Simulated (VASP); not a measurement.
# CoPtO2 (P-1) in VASP: single point with PBEsol

Aim: the single point of CoPtO2 with PBEsol.

Everything below comes from runs of VASP 6.6.1. Logs are shortened: lines on timing, memory, paths and dates and some standing lists are left out, and cuts for length are marked.

## Step 1: The cell of the first run

The typed cell holds 12 atoms: a = 2.810 Å, b = 2.810 Å, c = 17.728 Å, α = 91.72°, β = 86.57°, γ = 120.00°.

## Step 2: Single point, PBEsol (shear of c along a, cell held: +6.0 %, then relaxed in part)

The input, INCAR:

```
SYSTEM = CoPtO2
  PREC = Accurate
  ENCUT = 520
  EDIFF = 1E-7
  ISMEAR = 0
  SIGMA = 0.1
  LREAL = .FALSE.
  LASPH = .TRUE.
  NELM = 100
  ALGO = Fast
  ISIF = 2
  LWAVE = .FALSE.
  LCHARG = .FALSE.
  GGA = PS
  NBANDS = 58
```

The input, KPOINTS:

```
regular mesh
0
G
  12 12 2
  0 0 0
```

The input, POSCAR:

```
CoPtO2
1.0
    2.8101831228      0.0000000000      0.0000000000
   -1.4050915614      2.4336899736      0.0000000000
    1.0617971704      0.0000000000     17.6966195064
Co Pt O
3 3 6
Direct
    0.6666666667      0.3333333333      0.8333333333
    0.3333333333      0.6666666667      0.1666666667
    0.0000000000      0.0000000000      0.5000000000
    0.0000000000      0.0000000000      0.0000000000
    0.6666666667      0.3333333333      0.3333333333
    0.3333333333      0.6666666667      0.6666666667
   -0.0144507882     -0.0001316375      0.8877993232
    0.3477841215      0.6667983042      0.7788673434
    0.6522158785      0.3332016958      0.2211326566
    0.0144507882      0.0001316375      0.1122006768
    0.3188825451      0.6665350292      0.5544659899
    0.6811174549      0.3334649708      0.4455340101
```

Potentials or basis: VASP PAW PBE potentials, release 64 (Co, Pt, O).

Run with:

```sh
$ cat potpaw_PBE.64/Co/POTCAR potpaw_PBE.64/Pt/POTCAR potpaw_PBE.64/O/POTCAR > POTCAR
$ mpirun -np 1 vasp_std > vasp.out
```

OUTCAR:

```text
SYSTEM = CoPtO2
   PREC = Accurate
   ENCUT = 520
   EDIFF = 1E-7
   ISMEAR = 0
   LREAL = .FALSE.
   LASPH = .TRUE.
   NELM = 100
   ISIF = 2
   GGA = PS

 ion  position               nearest neighbor table
   1  0.667  0.333  0.833-   8 1.87   7 1.87   8 1.89   7 1.89   7 1.90   8 1.90   6 3.30   4 3.30

   2  0.333  0.667  0.167-   9 1.87  10 1.87   9 1.89  10 1.89  10 1.90   9 1.90   5 3.30   4 3.30

   3  0.000  0.000  0.500-  12 1.87  11 1.87  12 1.89  11 1.89  11 1.90  12 1.90   6 3.30   5 3.30

   4  0.000  0.000  0.000-   7 1.99  10 1.99   1 3.30   2 3.30
   5  0.667  0.333  0.333-   9 1.99  12 1.99   2 3.30   3 3.30
   6  0.333  0.667  0.667-   8 1.99  11 1.99   1 3.30   3 3.30
   7  0.986  1.000  0.888-   1 1.87   1 1.89   1 1.90   4 1.99
   8  0.348  0.667  0.779-   1 1.87   1 1.89   1 1.90   6 1.99
   9  0.652  0.333  0.221-   2 1.87   2 1.89   2 1.90   5 1.99
  10  0.014  0.000  0.112-   2 1.87   2 1.89   2 1.90   4 1.99
  11  0.319  0.667  0.554-   3 1.87   3 1.89   3 1.90   6 1.99
  12  0.681  0.333  0.446-   3 1.87   3 1.89   3 1.90   5 1.99

  LATTYP: Found a base centered monoclinic cell.
 ALAT       =     2.8101831228
 B/A-ratio  =     1.7320508075
 C/A-ratio  =     6.3086439672
 COS(beta)  =    -0.0598922907

  Lattice vectors:

 A1 = (  -1.4050915614,   2.4336899736,   0.0000000000)
 A2 = (  -1.4050915614,  -2.4336899736,   0.0000000000)
 A3 = (   1.0617971704,   0.0000000000,  17.6966195064)

Analysis of symmetry for initial positions (statically):
=====================================================================
 Subroutine PRICEL returns following result:

  LATTYP: Found a triclinic cell.
 ALAT       =     4.8673799480
 B/A-ratio  =     0.5773502691
 C/A-ratio  =     1.2755900026
 COS(alpha) =     0.0285025659
 COS(beta)  =     0.1800263840
 COS(gamma) =     0.8660254038

  Lattice vectors:

 A1 = (  -4.2152746848,   2.4336899741,   0.0000000035)
 A2 = (  -1.4050915614,   2.4336899736,   0.0000000000)
 A3 = (  -1.7590239520,  -0.8112299909,  -5.8988731664)

   3 primitive cells build up your supercell.

 Routine SETGRP: Setting up the symmetry group for a
 base centered monoclinic supercell.

 Subroutine GETGRP returns: Found  2 space group operations
 (whereof  2 operations were pure point group operations)
 out of a pool of  4 trial point group operations.

[... 142 lines left out ...]
   TEBEG  =    0.0;   TEEND  =   0.0 temperature during run
   PSTRESS=    0.0 pullay stress
   NELECT =      93.0000    total number of electrons
   NUPDOWN=      -1.0000    fix difference up-down
   EMIN   =  10.00;   EMAX   =-10.00  energy-range for DOS
   EFERMI =   0.00;   METHOD = LEGACY
   ISMEAR =     0;   SIGMA  =   0.10  broadening in eV -4-tet -1-fermi 0-gaus
   EFERMI_NEDOS =   21; number of points for ismear=-14 and -15
   IALGO  =     68    algorithm
   IMIX   =      4    mixing-type and parameters
     AMIX     =   0.40;   BMIX     =  1.00
     AMIX_MAG =   1.60;   BMIX_MAG =  1.00
  volume/ion in A,a.u.               =      10.09        68.06
  Fermi-wavevector in a.u.,A,eV,Ry     =   1.499475  2.833596 30.591663  2.248424
  Thomas-Fermi vector in A             =   2.611100
   LORBIT       =      0    0 simple, 1 ext, 2 COOP (PROOUT), +10 PAW based schemes
   GGA     = PS    functional components
   LHFCALC =     F    Hartree Fock is set to
   AEXX    =    0.0000 exact exchange contribution
   IVDW    =     0    specifies the selected vdW correction
   LEPSILON=     F    determine dielectric tensor
   LRPA    =     F    only Hartree local field effects (RPA)
 non-spin polarized calculation
 RMM-DIIS sequential band-by-band and
 Gauss-broadening in eV      SIGMA  =   0.10
  energy-cutoff  :      520.00
  volume of cell :      121.03
 maximum number of plane-waves:      3284
 NGX is ok and might be reduce to    24
   NGX = 11   NGY = 11   NGZ = 65

 number of electron      92.9999992 magnetization

 Free energy of the ion-electron system (eV)
  ---------------------------------------------------
  ext. energy  EPLUGINS =         0.00000000
  ---------------------------------------------------
  free energy    TOTEN  =       -86.06358773 eV

  energy without entropy =      -86.04384140  energy(sigma->0) =      -86.05371456

 E-fermi :   8.9372     XC(G=0): -13.0354

 val. band max:        8.9370265745   @ k =   0.3333   0.0833   0.0000
 cond. band min:       8.9451698987   @ k =   0.4167  -0.3333   0.0000
 fundamental gap:      0.0081433242
 Fermi energy:         8.9372455344

 k-point     1 :       0.0000    0.0000    0.0000
  band No.  band energies     occupation
      1     -12.8577      2.00000
      2     -12.6844      2.00000
      3     -12.6844      2.00000
      4     -11.1457      2.00000
      5     -11.1457      2.00000
      6     -10.8549      2.00000
[... 1453 lines left out ...]
     57      12.3603      0.00000
     58      16.3471      0.00000

 [... further k-points ...]

------------------------ aborting loop because EDIFF is reached ----------------------------------------

  FORCE on cell =-STRESS in cart. coord.  units (eV):
  Direction    XX          YY          ZZ          XY          YZ          ZX
  --------------------------------------------------------------------------------------
  -------------------------------------------------------------------------------------
  Total       -0.3561465     -0.2981490      0.8741685      0.4216136     -0.0321681     -3.7127137
  in kB       -4.7146461     -3.9468789     11.5721900      5.5812955     -0.4258389    -49.1486801
  external PRESSURE =       0.9702217 kB  Pullay stress =       0.0000000 kB

 VOLUME and BASIS-vectors are now :
 -----------------------------------------------------------------------------
  energy-cutoff  :      520.00
  volume of cell :      121.03
      direct lattice vectors                 reciprocal lattice vectors
     2.810183123  0.000000000  0.000000000     0.355848696  0.205449340 -0.021350922
    -1.405091561  2.433689974  0.000000000     0.000000000  0.410898681  0.000000000
     1.061797170  0.000000000 17.696619506     0.000000000  0.000000000  0.056507968

 POSITION                                       TOTAL-FORCE (eV/Angst)
 -----------------------------------------------------------------------------------
      2.28992      0.81123     14.74718        -0.000000      0.000000      0.000000
      0.17697      1.62246      2.94944         0.000000      0.000000      0.000000
      0.53090      0.00000      8.84831        -0.000000      0.000000      0.000000
      0.00000      0.00000      0.00000         0.000000      0.000000      0.000000
      1.75902      0.81123      5.89887         0.000000      0.000000      0.000000
      0.70786      1.62246     11.79775        -0.000000      0.000000      0.000000
      2.30733      2.43337     15.71105        -0.004582     -0.001507     -0.009954
      0.86742      1.62278     13.78332         0.004582      0.001507      0.009954
      1.59947      0.81091      3.91330        -0.004582     -0.001507     -0.009954
      0.15956      0.00032      1.98557         0.004582      0.001507      0.009954
      0.54831      1.62214      9.81217        -0.004582     -0.001507     -0.009954
      1.91858      0.81155      7.88445         0.004582      0.001507      0.009954
 -----------------------------------------------------------------------------------
    total drift:                               -0.000000      0.000000      0.000000

  FREE ENERGIE OF THE ION-ELECTRON SYSTEM (eV)
  ---------------------------------------------------
  free  energy   TOTEN  =       -86.0635877269 eV

  energy  without entropy=      -86.0438413953  energy(sigma->0) =      -86.05371456
```

OSZICAR:

```text
N       E                     dE             d eps       ncg     rms          rms(c)
DAV:   1     0.106460316977E+04    0.10646E+04   -0.43618E+04 17192   0.182E+03
DAV:   2     0.539380450712E+02   -0.10107E+04   -0.93788E+03 18450   0.485E+02
DAV:   3    -0.925193219539E+02   -0.14646E+03   -0.13504E+03 19106   0.199E+02
[... 13 lines left out ...]
RMM:  17    -0.860635938094E+02    0.69502E-04   -0.12018E-04 20814   0.441E-02    0.859E-02
RMM:  18    -0.860635876284E+02    0.61810E-05   -0.40181E-05 21608   0.251E-02    0.159E-02
RMM:  19    -0.860635876762E+02   -0.47818E-07   -0.51006E-06 22956   0.996E-03    0.138E-02
RMM:  20    -0.860635877544E+02   -0.78203E-07   -0.12188E-06 18155   0.415E-03    0.438E-03
RMM:  21    -0.860635877269E+02    0.27572E-07   -0.22851E-07 11338   0.280E-03
   1 F= -.86063588E+02 E0= -.86053715E+02  d E =-.197463E-01
```

It took 70 min on 1 thread of Oxide Virtual Turin-like, shared host; peak memory 0.83 GiB.

What came out:

```yaml
Free_energy: -86.0636 eV
Pressure: 0.1 GPa
Largest_force: 0.011 eV/Å
Band_gap_on_the_k_mesh: zero (an odd number of electrons rules out a gap without spin polarisation)
```

Forces in eV/Å, atoms in the order of the input:
```
Co   0.000  0.000  0.000
Co   0.000  0.000  0.000
Co   0.000  0.000  0.000
Pt   0.000  0.000  0.000
Pt   0.000  0.000  0.000
Pt   0.000  0.000  0.000
O   -0.005 -0.002 -0.010
O    0.005  0.002  0.010
O   -0.005 -0.002 -0.010
O    0.005  0.002  0.010
O   -0.005 -0.002 -0.010
O    0.005  0.002  0.010
```

Stress tensor (GPa, compression positive):
```
-0.47  0.56 -4.91
 0.56 -0.39 -0.04
-4.91 -0.04  1.16
```

Caveat: the cell differs from its parent crystal (shear of c along a, cell held: +6.0 %, then relaxed in part); the PAW data sets were made with another functional, which shifts forces and pressure a little; spin-orbit coupling is left out, which moves the levels of the heavy elements; an odd number of electrons without spin polarisation forces a metal; a magnetic or distorted state may lie lower; the run has no spin polarisation; semilocal functionals often make such compounds metallic where correlation or magnetic order opens a gap, which also shifts bond lengths.
